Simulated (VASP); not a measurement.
A run of VASP 6.6.1 is set up as follows.

File INCAR:

```
  PREC = Accurate
  ENCUT = 520
  EDIFF = 1E-6
  ISMEAR = 0
  SIGMA = 0.1
  LREAL = False
  LASPH = True
  NELM = 80
  ALGO = Normal
  ISIF = 2
  LWAVE = False
  LCHARG = False
  GGA = PS
  NBANDS = 14
```

KPOINTS

```
Automatic mesh
0
Gamma
  6 6 6
```

POSCAR

```
B
1.0
    3.0350957233     -1.9887345898      0.0000000000
    3.0350957233      1.9887345898      0.0000000000
    0.0000000000      0.0000000000      3.7393153893
B
4
Direct
    0.9801726194      0.3291520296      0.2500000000
    0.3291520296      0.9801726194      0.7500000000
    0.0198273806      0.6708479704      0.7500000000
    0.6708479704      0.0198273806      0.2500000000
```

Potentials or basis: VASP PAW PBE potentials, release 64 (B).

Command:

```console
$ cat potpaw_PBE.64/B/POTCAR > POTCAR
$ mpirun -np 1 vasp_std > vasp.out
```

(1) Predict the pressure.

(2) Predict the largest force.

(3) Estimate the band gap on the k mesh.

Answers

(1) -48.8 GPa.

(2) 0.571 eV/Å.

(3) zero (bands 6 and 7 overlap by 0.08 eV).

Caveat: the cell differs from its parent crystal (Ga replaced by B, lengths x 0.813, strained); the cell stands under tension; the PAW data sets were made with another functional, which shifts forces and pressure a little.

The PBEsol single point behind this (4 atoms in its input) took 19 s of wall time on one MPI rank of AMD EPYC 9755. The host was shared with other jobs.
